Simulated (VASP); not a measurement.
# C (Fd-3m) in VASP: further runs

Aim: see how the results for C move with the level of theory and the settings. Levels: r2SCANh, LDA. Tasks: single point.

Everything below comes from runs of VASP 6.6.1. Logs are shortened: lines on timing, memory, paths and dates and some standing lists are left out, and cuts for length are marked.

## Step 1: The cell of the first run

It takes space group Fd-3m (No. 227, cubic). Conventional cell: a = 3.572 Å, b = 3.572 Å, c = 3.572 Å, α = 90.00°, β = 90.00°, γ = 90.00°. Within 2.1 Å of C (site symmetry -43m) lie 4 C at 1.55 Å.

## Step 2: Single point, r2SCANh

The input, POSCAR:

```
C
1.0
    0.0000000000      1.7857700261      1.7857700261
    1.7857700261      0.0000000000      1.7857700261
    1.7857700261      1.7857700261      0.0000000000
C
2
Direct
    0.0000000000      0.0000000000      0.0000000000
    0.2500000000      0.2500000000      0.2500000000
```

The input, INCAR.step1:

```
PREC = Accurate ; ENCUT = 1060
EDIFF = 1E-5 ; ISMEAR = -1
SIGMA = 0.01 ; LREAL = False
LASPH = True ; NELM = 120
ALGO = Normal ; ISIF = 2
LWAVE = True ; LCHARG = False
NBANDS = 11 ; GGA = PE
GGA_COMPAT = False
```

The input, INCAR.step2:

```
PREC = Accurate ; ENCUT = 1060
EDIFF = 1E-6 ; ISMEAR = -1
SIGMA = 0.01 ; LREAL = False
LASPH = True ; NELM = 120
ALGO = Normal ; ISIF = 2
LWAVE = False ; LCHARG = False
METAGGA = R2SCAN ; LHFCALC = True
AEXX = 0.1 ; LMIXTAU = True
PRECFOCK = Normal ; NBANDS = 11
ISTART = 1 ; GGA_COMPAT = False
```

The input, KPOINTS:

```
Automatic mesh
0
Gamma
  9 9 9
```

Potentials or basis: VASP PAW PBE potentials, release 64 (C_h).

Command:

```console
$ cat potpaw_PBE.64/C_h/POTCAR > POTCAR
$ cp INCAR.step1 INCAR
$ mpirun -np 1 vasp_std > vasp.out
$ cp INCAR.step2 INCAR
$ mpirun -np 1 vasp_std > vasp.out
```

OUTCAR:

```text
PREC = Accurate
   ENCUT = 1060
   EDIFF = 1E-6
   ISMEAR = -1
   LREAL = False
   LASPH = True
   NELM = 120
   ISIF = 2
   METAGGA = R2SCAN
   LHFCALC = True
   AEXX = 0.1
   PRECFOCK = Normal
   ISTART = 1

 ion  position               nearest neighbor table
   1  0.000  0.000  0.000-
   2  0.250  0.250  0.250-

  LATTYP: Found a face centered cubic cell.
 ALAT       =     3.5715400522

  Lattice vectors:

 A1 = (   0.0000000000,   1.7857700261,   1.7857700261)
 A2 = (   1.7857700261,   0.0000000000,   1.7857700261)
 A3 = (   1.7857700261,   1.7857700261,   0.0000000000)

Analysis of symmetry for initial positions (statically):
=====================================================================
 Subroutine PRICEL returns:
 Original cell was already a primitive cell.

 Routine SETGRP: Setting up the symmetry group for a
 face centered cubic supercell.

 Subroutine GETGRP returns: Found 48 space group operations
 (whereof 24 operations were pure point group operations)
 out of a pool of 48 trial point group operations.

The static configuration has the point symmetry T_d .
 The point group associated with its full space group is O_h .

Analysis of symmetry for dynamics (positions and initial velocities):
=====================================================================
 Subroutine PRICEL returns:
 Original cell was already a primitive cell.

 Routine SETGRP: Setting up the symmetry group for a
 face centered cubic supercell.

 Subroutine GETGRP returns: Found 48 space group operations
 (whereof 24 operations were pure point group operations)
 out of a pool of 48 trial point group operations.

The dynamic configuration has the point symmetry T_d .
 The point group associated with its full space group is O_h .

 Subroutine INISYM returns: Found 48 space group operations
 (whereof 24 operations are pure point group operations),
 and found     1 'primitive' translations

----------------------------------------------------------------------------------------

                                     Primitive cell

  volume of cell :      11.3896

  direct lattice vectors                    reciprocal lattice vectors
     0.000000000  1.785770026  1.785770026    -0.279991260  0.279991260  0.279991260
     1.785770026  0.000000000  1.785770026     0.279991260 -0.279991260  0.279991260
     1.785770026  1.785770026  0.000000000     0.279991260  0.279991260 -0.279991260

  length of vectors
     2.525460190  2.525460190  2.525460190     0.484959088  0.484959088  0.484959088

  position of ions in fractional coordinates (direct lattice)
     0.000000000  0.000000000  0.000000000
     0.250000000  0.250000000  0.250000000

  ion indices of the primitive-cell ions
   primitive index   ion index
                 1           1
                 2           2

----------------------------------------------------------------------------------------

 KPOINTS: Automatic mesh

Automatic generation of k-mesh.
 Grid dimensions read from file:
 generate k-points for:    9    9    9

 Generating k-lattice:

  Cartesian coordinates                     Fractional coordinates (reciprocal lattice)
    -0.031110140  0.031110140  0.031110140     0.111111111  0.000000000  0.000000000
     0.031110140 -0.031110140  0.031110140     0.000000000  0.111111111  0.000000000
     0.031110140  0.031110140 -0.031110140     0.000000000  0.000000000  0.111111111

  Length of vectors
     0.053884343  0.053884343  0.053884343

  Shift w.r.t. Gamma in fractional coordinates (k-lattice)
     0.000000000  0.000000000  0.000000000

 Subroutine IBZKPT returns following result:
 ===========================================

 Found     35 irreducible k-points:

 Following reciprocal coordinates:
            Coordinates               Weight
  0.000000  0.000000  0.000000      1.000000
  0.111111  0.000000  0.000000      8.000000
  0.222222  0.000000  0.000000      8.000000
  0.333333  0.000000  0.000000      8.000000
  0.444444  0.000000  0.000000      8.000000
  0.111111  0.111111  0.000000      6.000000
[... 16 lines left out ...]
 -0.333333  0.333333  0.000000     12.000000
  0.444444  0.444444  0.000000      6.000000
 [... further k-points ...]
   k-points           NKPTS =     35   k-points in BZ     NKDIM =    729   number of bands    NBANDS=     11
   number of dos      NEDOS =    301   number of ions     NIONS =      2
   total plane-waves  NPLWV =  21952
   dimension x,y,z NGX =    28 NGY =   28 NGZ =   28
   dimension x,y,z NGXF=    56 NGYF=   56 NGZF=   56
   ions per type =               2
   NGX,Y,Z   is equivalent  to a cutoff of  18.43, 18.43, 18.43 a.u.
   NGXF,Y,Z  is equivalent  to a cutoff of  36.86, 36.86, 36.86 a.u.
 SYSTEM =  unknown system
   PREC   = accura    normal or accurate (medium, high low for compatibility)
   ISTART =      1    job   : 0-new  1-cont  2-samecut
   ICHARG =      0    charge: 1-file 2-atom 10-const
   ISPIN  =      1    spin polarized calculation?
   LNONCOLLINEAR =      F non collinear calculations
   LSORBIT =      F    spin-orbit coupling
   LASPH  =      T    aspherical Exc in radial PAW
   ENCUT  = 1060.0 eV  77.91 Ry    8.83 a.u.   6.70  6.70  6.70*2*pi/ulx,y,z
   NELM   =    120;   NELMIN=  2; NELMDL=  0     # of ELM steps
   EDIFF  = 0.1E-05   stopping-criterion for ELM
   LREAL  =      F    real-space projection
   EDIFFG = 0.1E-04   stopping-criterion for IOM
   NSW    =      0    number of steps for IOM
   IBRION =     -1    ionic relax: 0-MD 1-quasi-New 2-CG
   NFREE  =      0    steps in history (QN), initial steepest desc. (CG)
   ISIF   =      2    stress and relaxation
   ISYM   =      3    0-nonsym 1-usesym 2-fastsym
   POTIM  = 0.5000    time-step for ionic-motion
   TEBEG  =    0.0;   TEEND  =   0.0 temperature during run
   PSTRESS=    0.0 pullay stress
   NELECT =       8.0000    total number of electrons
   NUPDOWN=      -1.0000    fix difference up-down
   EMIN   =  10.00;   EMAX   =-10.00  energy-range for DOS
   EFERMI =   0.00;   METHOD = LEGACY
   ISMEAR =    -1;   SIGMA  =   0.01  broadening in eV -4-tet -1-fermi 0-gaus
   EFERMI_NEDOS =   21; number of points for ismear=-14 and -15
   IALGO  =     38    algorithm
   IMIX   =      1    mixing-type and parameters
     AMIX     =   0.40;   BMIX     =  1.00
     AMIX_MAG =   1.60;   BMIX_MAG =  1.00
  volume/ion in A,a.u.               =       5.69        38.43
  Fermi-wavevector in a.u.,A,eV,Ry     =   1.455244  2.750013 28.813555  2.117737
  Thomas-Fermi vector in A             =   2.572302
   LORBIT       =      0    0 simple, 1 ext, 2 COOP (PROOUT), +10 PAW based schemes
   METAGGA = R2SCAN    functional components
   LHFCALC =     T    Hartree Fock is set to
   PRECFOCK=normal    Normal, Fast or Accurate (Low or Medium for compatibility)
   ENCUT4O =  -1.0   cutoff for four orbital integrals eV
   NKREDX  =     1    reduce k-point grid by
   NKREDY  =     1    reduce k-point grid by
   NKREDZ  =     1    reduce k-point grid by
   AEXX    =    0.1000 exact exchange contribution
   HFSCREEN=    0.0000 screening length (either q_TF or 0.3 A-1)
   HFSCREENC=   0.0000 screening length for correlation (either q_TF or 0.3 A-1)
   ENCUTFOCK=  -1.0 apply spherical cutoff to Coloumb kernel
   IVDW    =     0    specifies the selected vdW correction
   LEPSILON=     F    determine dielectric tensor
   LRPA    =     F    only Hartree local field effects (RPA)
 non-spin polarized calculation
  energy-cutoff  :     1060.00
  volume of cell :       11.39
 maximum number of plane-waves:       908
  NGX = 24; NGY = 24; NGZ = 24

 number of electron       8.0000000 magnetization

 Free energy of the ion-electron system (eV)
  ---------------------------------------------------
  ext. energy  EPLUGINS =         0.00000000
  ---------------------------------------------------
  free energy    TOTEN  =       -21.11233206 eV

  energy without entropy =      -21.11233206  energy(sigma->0) =      -21.11233206

 E-fermi :  10.7950     XC(G=0): -12.9610

 val. band max:       10.4723447367   @ k =   0.0000   0.0000   0.0000
 cond. band min:      15.5502024860   @ k =   0.3333   0.3333   0.0000
 fundamental gap:      5.0778577493
 Fermi energy:        10.7950311774

 k-point     1 :       0.0000    0.0000    0.0000
  band No.  band energies     occupation
      1     -12.8178      2.00000
      2      10.4723      2.00000
      3      10.4723      2.00000
      4      10.4723      2.00000
      5      17.1157      0.00000
      6      17.1157      0.00000
      7      17.1157      0.00000
      8      25.1930      0.00000
      9      31.5828      0.00000
     10      38.6542      0.00000
     11      38.6542      0.00000

 k-point     2 :       0.1111    0.0000    0.0000
  band No.  band energies     occupation
      1     -12.4533      2.00000
      2       8.2965      2.00000
      3       9.8944      2.00000
      4       9.8944      2.00000
      5      17.8800      0.00000
      6      17.8800      0.00000
      7      18.2800      0.00000
      8      25.5622      0.00000
      9      32.1806      0.00000
     10      35.9209      0.00000
     11      35.9209      0.00000

 k-point     3 :       0.2222    0.0000    0.0000
  band No.  band energies     occupation
      1     -11.3685      2.00000
      2       4.3202      2.00000
      3       8.8262      2.00000
      4       8.8262      2.00000
      5      19.2323      0.00000
      6      19.2323      0.00000
      7      19.5583      0.00000
      8      26.5485      0.00000
      9      33.0457      0.00000
     10      34.5231      0.00000
     11      34.5231      0.00000

 k-point     4 :       0.3333    0.0000    0.0000
  band No.  band energies     occupation
      1      -9.6041      2.00000
      2       0.2822      2.00000
      3       7.9477      2.00000
      4       7.9477      2.00000
      5      20.0240      0.00000
      6      20.0240      0.00000
      7      20.1553      0.00000
      8      27.5740      0.00000
      9      33.3958      0.00000
     10      35.4855      0.00000
     11      35.4855      0.00000

 k-point     5 :       0.4444    0.0000    0.0000
  band No.  band energies     occupation
      1      -7.3901      2.00000
      2      -3.1393      2.00000
      3       7.4808      2.00000
      4       7.4808      2.00000
      5      20.1978      0.00000
      6      20.1978      0.00000
      7      20.3764      0.00000
      8      28.0312      0.00000
      9      34.2413      0.00000
     10      37.1341      0.00000
     11      37.9236      0.00000
[... 211 lines left out ...]
 k-point    21 :       0.4444    0.3333    0.0000
  band No.  band energies     occupation
      1      -6.8158      2.00000
      2       0.3323      2.00000
      3       3.2795      2.00000
      4       4.3302      2.00000
      5      16.3124      0.00000
      6      19.0115      0.00000
      7      27.2847      0.00000
      8      27.3981      0.00000
      9      34.6796      0.00000
     10      35.8178      0.00000
     11      43.4543      0.00000

 k-point    22 :      -0.4444    0.3333    0.0000
  band No.  band energies     occupation
      1      -4.7249      2.00000
      2      -1.7670      2.00000
      3       1.2860      2.00000
      4       4.5669      2.00000
      5      17.0564      0.00000
      6      21.7366      0.00000
      7      26.7792      0.00000
      8      27.5894      0.00000
      9      32.2796      0.00000
     10      36.8954      0.00000
     11      39.4977      0.00000

 k-point    23 :      -0.3333    0.3333    0.0000
  band No.  band energies     occupation
      1      -4.9386      2.00000
      2      -1.5096      2.00000
      3       0.4147      2.00000
      4       5.3924      2.00000
      5      17.8973      0.00000
      6      25.1087      0.00000
      7      25.7023      0.00000
      8      27.2810      0.00000
      9      29.1235      0.00000
     10      35.9405      0.00000
     11      37.7542      0.00000

 k-point    24 :       0.4444    0.4444    0.0000
  band No.  band energies     occupation
      1      -5.3408      2.00000
      2      -1.5368      2.00000
      3       3.7790      2.00000
      4       3.7790      2.00000
      5      15.7470      0.00000
      6      16.9246      0.00000
      7      28.9914      0.00000
      8      28.9914      0.00000
      9      35.4557      0.00000
     10      36.3309      0.00000
     11      45.5253      0.00000

 [... further k-points ...]

------------------------ aborting loop because EDIFF is reached ----------------------------------------

  FORCE on cell =-STRESS in cart. coord.  units (eV):
  Direction    XX          YY          ZZ          XY          YZ          ZX
  --------------------------------------------------------------------------------------
  -------------------------------------------------------------------------------------
  Total       -0.5598153     -0.5598153     -0.5598153      0.0000000      0.0000000      0.0000000
  in kB      -78.7496763    -78.7496763    -78.7496763      0.0000000      0.0000000      0.0000000
  external PRESSURE =     -78.7496763 kB  Pullay stress =       0.0000000 kB

 VOLUME and BASIS-vectors are now :
 -----------------------------------------------------------------------------
  energy-cutoff  :     1060.00
  volume of cell :       11.39
      direct lattice vectors                 reciprocal lattice vectors
     0.000000000  1.785770026  1.785770026    -0.279991260  0.279991260  0.279991260
     1.785770026  0.000000000  1.785770026     0.279991260 -0.279991260  0.279991260
     1.785770026  1.785770026  0.000000000     0.279991260  0.279991260 -0.279991260

 POSITION                                       TOTAL-FORCE (eV/Angst)
 -----------------------------------------------------------------------------------
      0.00000      0.00000      0.00000         0.000000      0.000000      0.000000
      0.89289      0.89289      0.89289        -0.000000     -0.000000     -0.000000
 -----------------------------------------------------------------------------------
    total drift:                               -0.000000      0.000000     -0.000000

  FREE ENERGIE OF THE ION-ELECTRON SYSTEM (eV)
  ---------------------------------------------------
  free  energy   TOTEN  =       -21.1123320644 eV

  energy  without entropy=      -21.1123320644  energy(sigma->0) =      -21.11233206
```

It took 52 min on 1 thread of Intel Xeon Platinum 8259CL at 2.50GHz (Skylake/Cascade Lake), shared host; peak memory 0.2 GiB.

What came out:

| Quantity | Value |
| --- | --- |
| Free energy | -21.1123 eV |
| Pressure | -7.9 GPa |
| Band gap on the k mesh | 5.08 eV (least direct gap 6.64 eV) |

Caveat: the cell stands under tension; the PAW data sets were made with another functional, which shifts forces and pressure a little; an odd mesh through Γ misses points on the zone boundary, where band edges can lie.

(Continued in part 2 of 2.)
